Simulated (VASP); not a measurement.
# Ta5As4P (a cell with a defect) in VASP: single point with PBE

Aim: the single point of Ta5As4P (a cell with a defect) with PBE.

All numbers are computed with VASP 6.6.1; they aren't measurements. Logs are shortened: lines on timing, memory, paths and dates and some standing lists are left out, and cuts for length are marked.

**1. The cell of the first run**

The cell holds a defect, 10 atoms: a = 3.445 Å, b = 7.152 Å, c = 7.128 Å, α = 93.56°, β = 104.42°, γ = 75.83°.

**2. Single point, PBE, collinear spin, zero start**

POSCAR reads:

```
Ta5As4P
1.0
   -0.0042530000     -0.0143290000      3.4447150000
    4.8983910000     -4.9133330000      1.7367500000
    4.8809870000      4.8916770000     -1.7488990000
Ta As P
5 4 1
Direct
    0.9085040000      0.0051500000      0.9865380000
    0.3948850000      0.9333610000      0.6679940000
    0.2220660000      0.3387630000      0.9504760000
    0.6721730000      0.0470120000      0.3064360000
    0.7245150000      0.6752190000      0.0751320000
    0.2545130000      0.7835080000      0.3277770000
    0.0833700000      0.6876860000      0.7757900000
    0.8076000000      0.2293770000      0.6854800000
    0.9031450000      0.3048240000      0.2509010000
    0.6427010000      0.4625880000      0.4416740000
```

INCAR.step1 reads:

```
ALGO     = Normal         # electronic algorithm
EDIFF    = 1E-6           # SCF threshold, eV
ENCUT    = 400            # plane-wave cutoff, eV
GGA      = PE             # functional
GGA_COMPAT= False        
ISIF     = 2              # what is computed and relaxed
ISMEAR   = -1             # smearing method
ISPIN    = 2              # spin polarisation
LASPH    = True           # aspherical terms in the spheres
LCHARG   = True           # write CHGCAR
LMAXMIX  = 4              # l up to which the mixer works
LORBIT   = 11             # projections on sites
LREAL    = False          # projectors in reciprocal space
LWAVE    = False          # write WAVECAR
MAGMOM   = 0 0 0 0 0 0 0 0 0 0 # initial moments
NBANDS   = 55             # bands
NEDOS    = 2001           # points of the DOS
NELECT   = 79.0         
NELM     = 200            # most SCF steps
PREC     = Accurate       # precision mode
SIGMA    = 0.1            # smearing width, eV
```

KPOINTS.step1 reads:

```
Automatic mesh
0
Gamma
  6 3 3
  0 0 0.5
```

INCAR.step2 reads:

```
ALGO     = Normal         # electronic algorithm
EDIFF    = 1E-6           # SCF threshold, eV
ENCUT    = 400            # plane-wave cutoff, eV
GGA      = PE             # functional
GGA_COMPAT= False        
ICHARG   = 11             # starting density
ISIF     = 2              # what is computed and relaxed
ISMEAR   = -5             # smearing method
ISPIN    = 2              # spin polarisation
LASPH    = True           # aspherical terms in the spheres
LCHARG   = False          # write CHGCAR
LMAXMIX  = 4              # l up to which the mixer works
LORBIT   = 11             # projections on sites
LREAL    = False          # projectors in reciprocal space
LWAVE    = False          # write WAVECAR
MAGMOM   = 0 0 0 0 0 0 0 0 0 0 # initial moments
NEDOS    = 2001           # points of the DOS
NELECT   = 79.0         
NELM     = 200            # most SCF steps
PREC     = Accurate       # precision mode
SIGMA    = 0.1            # smearing width, eV
```

KPOINTS.step2 reads:

```
k-points
0
Gamma
  9 5 5
```

Potentials or basis: VASP PAW PBE potentials, release 64 (Ta_pv, As, P).

On the command line:

```sh
$ cat potpaw_PBE.64/Ta_pv/POTCAR potpaw_PBE.64/As/POTCAR potpaw_PBE.64/P/POTCAR > POTCAR
$ cp INCAR.step1 INCAR
$ cp KPOINTS.step1 KPOINTS
$ mpirun -np 1 vasp_std > vasp.out
$ cp INCAR.step2 INCAR
$ cp KPOINTS.step2 KPOINTS
$ mpirun -np 1 vasp_std > vasp.out
```

OUTCAR:

```text
EDIFF = 1E-6
   ENCUT = 400
   GGA = PE
   ICHARG = 11
   ISIF = 2
   ISMEAR = -5
   ISPIN = 2
   LASPH = True
   LORBIT = 11
   LREAL = False
   NELECT = 79.0
   NELM = 200
   PREC = Accurate

 ion  position               nearest neighbor table
   1  0.909  0.005  0.987-   4 2.58   2 2.62   8 2.66   7 2.67   5 2.74   9 2.76   6 2.82   3 2.89
                             3 2.90   4 3.09   2 3.09   5 3.15
   2  0.395  0.933  0.668-   7 2.52   7 2.55   8 2.57   6 2.57   1 2.62   8 2.81   1 3.09   4 3.09
                             4 3.18   5 3.33   3 3.44
   3  0.222  0.339  0.950-   8 2.29   9 2.69   9 2.73   7 2.74   5 2.83   1 2.89   1 2.90   8 3.03
                             4 3.21   5 3.25   2 3.44
   4  0.672  0.047  0.306-   9 2.27   6 2.37   1 2.58   6 2.67   9 2.78   8 2.91   5 3.03  10 3.05
                             1 3.09   2 3.09   2 3.18   3 3.21
   5  0.725  0.675  0.075-   6 2.46   7 2.65   6 2.67   7 2.74   1 2.74   3 2.83   9 2.86   4 3.03
                             1 3.15  10 3.21   3 3.25   2 3.33
   6  0.255  0.784  0.328-   4 2.37  10 2.43   5 2.46   2 2.57   4 2.67   5 2.67   1 2.82
   7  0.083  0.688  0.776-   2 2.52   2 2.55   5 2.65   1 2.67   5 2.74   3 2.74
   8  0.808  0.229  0.685-   3 2.29  10 2.35   2 2.57   1 2.66   2 2.81   4 2.91   3 3.03
   9  0.903  0.305  0.251-  10 1.96   4 2.27   3 2.69   3 2.73   1 2.76   4 2.78   5 2.86
  10  0.643  0.463  0.442-   9 1.96   8 2.35   6 2.43   4 3.05   5 3.21

  LATTYP: Found a triclinic cell.
 ALAT       =     8.6549460490
 B/A-ratio  =     0.3980091162
 C/A-ratio  =     1.1299214887
 COS(alpha) =     0.0024677103
 COS(beta)  =     0.5639332902
 COS(gamma) =     0.6031237986

  Lattice vectors:

 A1 = (  -4.8852400000,  -4.9060060000,   5.1936140000)
 A2 = (  -0.0042530000,  -0.0143290000,   3.4447150000)
 A3 = (  -9.7793780000,   0.0216560000,   0.0121490000)

Analysis of symmetry for initial positions (statically):
=====================================================================
 Subroutine PRICEL returns:
 Original cell was already a primitive cell.

 Routine SETGRP: Setting up the symmetry group for a
 triclinic supercell.

 Subroutine GETGRP returns: Found  1 space group operations
 (whereof  1 operations were pure point group operations)
 out of a pool of  2 trial point group operations.

The static configuration has the point symmetry C_1 .

Analysis of symmetry for dynamics (positions and initial velocities):
=====================================================================
 Subroutine PRICEL returns:
 Original cell was already a primitive cell.

 Routine SETGRP: Setting up the symmetry group for a
 triclinic supercell.

 Subroutine GETGRP returns: Found  1 space group operations
 (whereof  1 operations were pure point group operations)
 out of a pool of  2 trial point group operations.

The dynamic configuration has the point symmetry C_1 .

Analysis of structural, dynamic, and magnetic symmetry:
=====================================================================
 Subroutine PRICEL returns:
 Original cell was already a primitive cell.

 Routine SETGRP: Setting up the symmetry group for a
 triclinic supercell.

 Subroutine GETGRP returns: Found  1 space group operations
 (whereof  1 operations were pure point group operations)
 out of a pool of  2 trial point group operations.

The overall configuration has the point symmetry C_1 .

 Subroutine INISYM returns: Found  1 space group operations
 (whereof  1 operations are pure point group operations),
 and found     1 'primitive' translations

----------------------------------------------------------------------------------------

                                     Primitive cell

  volume of cell :     164.9062

  direct lattice vectors                    reciprocal lattice vectors
    -0.004253000 -0.014329000  3.444715000     0.000590051  0.103354765  0.290730432
     4.898391000 -4.913333000  1.736750000     0.102029939 -0.101913497 -0.000297959
     4.880987000  4.891677000 -1.748899000     0.102483365  0.102366944  0.000552347

  length of vectors
[... 89 lines left out ...]
   NGXF,Y,Z  is equivalent  to a cutoff of  23.17, 22.31, 22.39 a.u.
 SYSTEM =  unknown system
   PREC   = accura    normal or accurate (medium, high low for compatibility)
   ISTART =      0    job   : 0-new  1-cont  2-samecut
   ICHARG =     11    charge: 1-file 2-atom 10-const
   ISPIN  =      2    spin polarized calculation?
   LNONCOLLINEAR =      F non collinear calculations
   LSORBIT =      F    spin-orbit coupling
   LASPH  =      T    aspherical Exc in radial PAW
   ENCUT  =  400.0 eV  29.40 Ry    5.42 a.u.   5.62 11.66 11.62*2*pi/ulx,y,z
   NELM   =    200;   NELMIN=  2; NELMDL=  0     # of ELM steps
   EDIFF  = 0.1E-05   stopping-criterion for ELM
   LREAL  =      F    real-space projection
   EDIFFG = 0.1E-04   stopping-criterion for IOM
   NSW    =      0    number of steps for IOM
   IBRION =     -1    ionic relax: 0-MD 1-quasi-New 2-CG
   NFREE  =      0    steps in history (QN), initial steepest desc. (CG)
   ISIF   =      2    stress and relaxation
   ISYM   =      2    0-nonsym 1-usesym 2-fastsym
   POTIM  = 0.5000    time-step for ionic-motion
   TEBEG  =    0.0;   TEEND  =   0.0 temperature during run
   PSTRESS=    0.0 pullay stress
   NELECT =      79.0000    total number of electrons
   NUPDOWN=      -1.0000    fix difference up-down
   EMIN   =  10.00;   EMAX   =-10.00  energy-range for DOS
   EFERMI =   0.00;   METHOD = LEGACY
   ISMEAR =    -5;   SIGMA  =   0.10  broadening in eV -4-tet -1-fermi 0-gaus
   EFERMI_NEDOS =   21; number of points for ismear=-14 and -15
   IALGO  =     38    algorithm
   IMIX   =      4    mixing-type and parameters
     AMIX     =   0.40;   BMIX     =  1.00
     AMIX_MAG =   1.60;   BMIX_MAG =  1.00
  volume/ion in A,a.u.               =      16.49       111.28
  Fermi-wavevector in a.u.,A,eV,Ry     =   1.280968  2.420678 22.325503  1.640878
  Thomas-Fermi vector in A             =   2.413365
   LORBIT       =     11    0 simple, 1 ext, 2 COOP (PROOUT), +10 PAW based schemes
   GGA     = PE    functional components
   LHFCALC =     F    Hartree Fock is set to
   AEXX    =    0.0000 exact exchange contribution
   IVDW    =     0    specifies the selected vdW correction
   LEPSILON=     F    determine dielectric tensor
   LRPA    =     F    only Hartree local field effects (RPA)
 spin polarized calculation
 Fermi weights with tetrahedron method with Bloechl corrections
  energy-cutoff  :      400.00
  volume of cell :      164.91
 maximum number of plane-waves:      3019

 number of electron      78.9999996 magnetization       0.0000000

 Free energy of the ion-electron system (eV)
  ---------------------------------------------------
  ext. energy  EPLUGINS =         0.00000000
  ---------------------------------------------------
  free energy    TOTEN  =       -87.36762321 eV

  energy without entropy =      -87.36762321  energy(sigma->0) =      -87.36762321

 E-fermi :   7.4010     XC(G=0): -11.9889

 val. band max:        7.4013215790   @ k =  -0.1111  -0.0000   0.4000
 cond. band min:       7.3942329352   @ k =  -0.0000   0.2000   0.2000
 fundamental gap:     -0.0070886438
 Fermi energy:         7.4010415261

 spin component 1

 k-point     1 :       0.0000    0.0000    0.0000
  band No.  band energies     occupation
      1     -27.4149      1.00000
      2     -27.3719      1.00000
      3     -27.3250      1.00000
      4     -27.2140      1.00000
      5     -27.1889      1.00000
      6     -27.1283      1.00000
[... 1189 lines left out ...]
     46       9.2824      0.00000
     47       9.5429      0.00000

 [... further k-points ...]

 spin component 2

 k-point     1 :       0.0000    0.0000    0.0000
  band No.  band energies     occupation
      1     -27.4149      1.00000
      2     -27.3719      1.00000
      3     -27.3250      1.00000
      4     -27.2140      1.00000
      5     -27.1889      1.00000
      6     -27.1283      1.00000
[... 1189 lines left out ...]
     46       9.2827      0.00000
     47       9.5439      0.00000

 [... further k-points ...]

------------------------ aborting loop because EDIFF is reached ----------------------------------------

  FORCE on cell =-STRESS in cart. coord.  units (eV):
  Direction    XX          YY          ZZ          XY          YZ          ZX
  --------------------------------------------------------------------------------------
  -------------------------------------------------------------------------------------
  Total       25.5517464     15.9367110     11.3423808     -1.6533068      1.7013278      0.1174739
  in kB      248.2527648    154.8360923    110.1990185    -16.0630112     16.5295678      1.1413399
  external PRESSURE =     171.0959585 kB  Pullay stress =       0.0000000 kB

 VOLUME and BASIS-vectors are now :
 -----------------------------------------------------------------------------
  energy-cutoff  :      400.00
  volume of cell :      164.91
      direct lattice vectors                 reciprocal lattice vectors
    -0.004253000 -0.014329000  3.444715000     0.000590051  0.103354765  0.290730432
     4.898391000 -4.913333000  1.736750000     0.102029939 -0.101913497 -0.000297959
     4.880987000  4.891677000 -1.748899000     0.102483365  0.102366944  0.000552347

 POSITION                                       TOTAL-FORCE (eV/Angst)
 -----------------------------------------------------------------------------------
      4.83664      4.78750      1.41313         0.755874      0.596853      3.134160
      7.83076     -1.32396      1.81303         0.014904     -1.358425     -0.669048
      6.29771      2.98178     -0.30899         2.495817      0.909808      3.184082
      1.72313      1.25837      1.86117         1.672041      2.857005     -6.508074
      3.67112     -2.96044      3.53704        -1.532939     -0.473791     -1.895061
      5.43672     -2.24990      1.66423        -0.435965      1.317618      2.498070
      7.15482      0.41489      0.12475        -1.516739      1.447376     -0.412372
      4.46596      2.21457      1.98149        -3.142546     -1.096831     -3.098226
      2.71395     -0.28332      3.20168        -4.006873     -4.765055      7.115451
      4.41901     -0.12153      2.24488         5.696426      0.565442     -3.348983
 -----------------------------------------------------------------------------------
    total drift:                                0.001246      0.004138      0.000803

  FREE ENERGIE OF THE ION-ELECTRON SYSTEM (eV)
  ---------------------------------------------------
  free  energy   TOTEN  =       -87.3676232064 eV

  energy  without entropy=      -87.3676232064  energy(sigma->0) =      -87.36762321

 total charge

# of ion       s       p       d       tot
------------------------------------------
    1        0.365   6.199   2.514   9.079
    2        0.304   6.175   2.471   8.949
    3        0.318   6.161   2.471   8.950
    4        0.339   6.197   2.598   9.134
    5        0.306   6.166   2.414   8.886
    6        1.215   1.661   0.117   2.992
    7        1.213   1.576   0.079   2.867
    8        1.215   1.617   0.103   2.935
    9        1.206   1.742   0.159   3.107
   10        1.147   1.355   0.000   2.502
--------------------------------------------------
tot          7.628  38.849  12.926  59.402

 magnetization (x)

# of ion       s       p       d       tot
------------------------------------------
    1        0.000  -0.000  -0.000  -0.000
    2        0.000  -0.000  -0.000  -0.000
    3       -0.000   0.000   0.000   0.000
    4        0.000  -0.000  -0.000  -0.000
    5       -0.000   0.000   0.000   0.000
    6       -0.000  -0.000  -0.000  -0.000
    7        0.000  -0.000  -0.000  -0.000
    8       -0.000  -0.000   0.000  -0.000
    9        0.000   0.000  -0.000   0.000
   10        0.000   0.000   0.000   0.000
--------------------------------------------------
tot          0.000  -0.000   0.000   0.000
```

It took 32 min on 1 thread of Intel Xeon 8259CL, shared host; peak memory 0.85 GiB.

Results:

```
Net moment                                            : 0.00 μB per cell
Valence electrons inside the program's atomic spheres : Ta 9.08, 8.95, 9.13, 8.89 (each value once); As 2.99, 2.87, 2.94, 3.11; P 2.50
```

Levels at points of the mesh, in eV from the Fermi level:
Spin up:
```
           k point  band 36  band 37  band 38  band 39  band 40  band 41  band 42  band 43  band 44  band 45
(0.00, 0.00, 0.00)    -1.09    -0.79    -0.63    -0.51     0.02     0.40     0.83     1.03     1.32     1.63
```
Spin down:
```
           k point  band 36  band 37  band 38  band 39  band 40  band 41  band 42  band 43  band 44  band 45
(0.00, 0.00, 0.00)    -1.09    -0.79    -0.63    -0.51     0.02     0.40     0.83     1.03     1.32     1.63
```

Caveat: the cell carries a net charge on a neutralising background, which shifts energy and pressure; the cell is charged against a uniform background, so pressure and absolute levels hang on convention; no moment was typed at the start, so none could form; spin-orbit coupling is left out, which moves the levels of the heavy elements.
